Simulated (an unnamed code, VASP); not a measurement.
TaSi2: VASP beside the unnamed code

File POSCAR:

```
TaSi2
1.0
    4.7686266500      0.0000000000      0.0000000000
   -2.3843133300      4.1297518200      0.0000000000
    0.0000000000      0.0000000000      6.5214099500
Ta Si
3 6
Direct
    0.0000000000      0.5000000000      0.1666666700
    0.5000000000      0.5000000000      0.8333333300
    0.5000000000      0.0000000000      0.5000000000
    0.8413836500      0.6827673000      0.5000000000
    0.1586163500      0.8413836500      0.8333333300
    0.6827673000      0.8413836500      0.1666666700
    0.1586163500      0.3172327000      0.5000000000
    0.8413836500      0.1586163500      0.8333333300
    0.3172327000      0.1586163500      0.1666666700
```

The input INCAR.step1:

```
SYSTEM = TaSi2
ALGO = Normal ; EDIFF = 1E-5
ENCUT = 550 ; GGA = PE
GGA_COMPAT = .False. ; ISMEAR = 0
LASPH = .True. ; LCHARG = .False.
LREAL = .False. ; LWAVE = .True.
NBANDS = 38 ; NELM = 120
PREC = Accurate ; SIGMA = 0.1
```

Contents of INCAR.step2:

```
SYSTEM = TaSi2
ALGO = Normal ; BPARAM = 11.95
CPARAM = 0.0093 ; EDIFF = 1E-6
ENCUT = 550 ; GGA_COMPAT = .False.
ISIF = 2 ; ISMEAR = 0
ISTART = 1 ; IVDW_NL = 2
LASPH = .True. ; LCHARG = .True.
LELF = .True. ; LMIXTAU = .True.
LREAL = .False. ; LUSE_VDW = .True.
LVHAR = .True. ; LWAVE = .False.
METAGGA = R2SCAN ; NBANDS = 38
NELM = 120 ; PREC = Accurate
SIGMA = 0.1
```

The input KPOINTS:

```
k-points
0
Gamma
  6 6 4
  0 0 0
```

Input for the unnamed code:

```yaml
crystal:
  lattice:
    - [4.76862665, 0.0, 0.0]
    - [-2.38431333, 4.12975182, 0.0]
    - [0.0, 0.0, 6.52140995]
  atoms:
    - { symbol: Ta, position: [0.0, 0.5, 0.16666667] }
    - { symbol: Ta, position: [0.5, 0.5, 0.83333333] }
    - { symbol: Ta, position: [0.5, 0.0, 0.5] }
    - { symbol: Si, position: [0.84138365, 0.6827673, 0.5] }
    - { symbol: Si, position: [0.15861635, 0.84138365, 0.83333333] }
    - { symbol: Si, position: [0.6827673, 0.84138365, 0.16666667] }
    - { symbol: Si, position: [0.15861635, 0.3172327, 0.5] }
    - { symbol: Si, position: [0.84138365, 0.15861635, 0.83333333] }
    - { symbol: Si, position: [0.3172327, 0.15861635, 0.16666667] }
basis:
  ecutwfc: 500
kpoints:
  mp_grid: { grid: [6, 6, 4] }
hamiltonian:
  xc: r2scan
  dispersion: rvv10
  pseudopotentials: { kind: paw, paw: { folder: soft_1 } }
scf:
  occupations: { method: gaussian, width: 0.1 }
output:
  forces: true
  stress: true
  eigenvalues: true
```

Alike in both runs: task single point; functional r2SCAN; dispersion rVV10; k mesh 6 × 6 × 4; occupations gaussian, width 0.1 eV; no spin polarisation.

```csv
,VASP,unnamed code
version,VASP 6.6.1,unnamed code
potentials or method,"VASP PAW PBE potentials, release 64 (Ta_pv, Si)","scalar-relativistic, plane waves, PAW"
plane-wave cutoff (eV),550,500
valence electrons in the cell,57,63
```

```csv
,VASP,unnamed code,unnamed code less VASP
gap on the k mesh at the Fermi level (eV),none,none,-
pressure (GPa),1.6,1.2,-0.44
"traceless stress, the component that is largest in VASP (GPa)",1.64,1.70,+0.060
rms of the force components (eV/Å),0.007,0.002,-0.0050
```

VASP's potentials were made for PBE, not for r2SCAN. Atom by atom the forces differ by 0.005 eV/Å (rms over components). A gap of «none» marks a metal or a gap that the smearing closes. VASP's potentials hold 57 valence electrons a cell and the unnamed code's 63, so a difference there can come from the potentials and not from the codes.

Spin-orbit coupling is off throughout.

Run times:

|  | VASP | unnamed code |
| --- | --- | --- |
| wall time | not given | 6.9 s |
| run on | 1 core | 4 threads |
| processor | virtual AMD Turin | AMD EPYC 7R43 (Zen 3) |
| launch command | `mpirun -np 1 vasp_std > vasp.out` | `dft run input.yaml --threads 4 --pin off --max-ram 10240MiB --backend cpu --events-out ev --progress --plain --runs-dir out` |

Each run was timed once on a shared host, so it is rough. A run may also have computed things that aren't shown. The unnamed code was a development build. These times show the scale of the cost.
